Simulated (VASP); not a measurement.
Input of a VASP 6.6.1 run:

File INCAR:

```
SYSTEM = Mo3As
PREC = Accurate
ENCUT = 520
EDIFF = 1E-7
ISMEAR = 0
SIGMA = 0.1
LREAL = .FALSE.
LASPH = .TRUE.
NELM = 60
ALGO = Normal
ISIF = 2
LWAVE = .FALSE.
LCHARG = .TRUE.
GGA = PE
LELF = .TRUE.
LVHAR = .TRUE.
NBANDS = 57
```

The input KPOINTS:

```
Automatic mesh
0
G
  3 3 4
  0 0 0
```

The input POSCAR:

```
Mo3As
1.0
    5.4642637201      0.0000000026      0.0000000000
   -2.7321318623      4.7321911933      0.0000000000
    0.0000000000      0.0000000000      4.7524007674
Mo As
6 2
Direct
    0.8335846676      0.6671693351      0.2500000000
    0.1664153324      0.8335846676      0.7500000000
    0.6671693351      0.8335846676      0.7500000000
    0.3328306649      0.1664153324      0.2500000000
    0.8335846676      0.1664153324      0.2500000000
    0.1664153324      0.3328306649      0.7500000000
    0.3333333333      0.6666666667      0.2500000000
    0.6666666667      0.3333333333      0.7500000000
```

Potentials or basis: VASP PAW PBE potentials, release 64 (Mo_sv, As).

The run is started by

```bash
$ cat potpaw_PBE.64/Mo_sv/POTCAR potpaw_PBE.64/As/POTCAR > POTCAR
$ mpirun -np 1 vasp_std > vasp.out
```

(1) Estimate the pressure.

(2) Predict the band gap on the k mesh.

## Answers

(1) 0.5 GPa.

(2) zero (bands 47 and 48 overlap by 0.97 eV).

Caveat: the k points lie up to 0.44 Å⁻¹ apart, too coarse for converged energies and pressures of a metal.

The PBE single point behind this (8 atoms in its input) took 55 s on one MPI rank of Intel Xeon Platinum 8488C (Sapphire Rapids). The host was shared with other jobs.
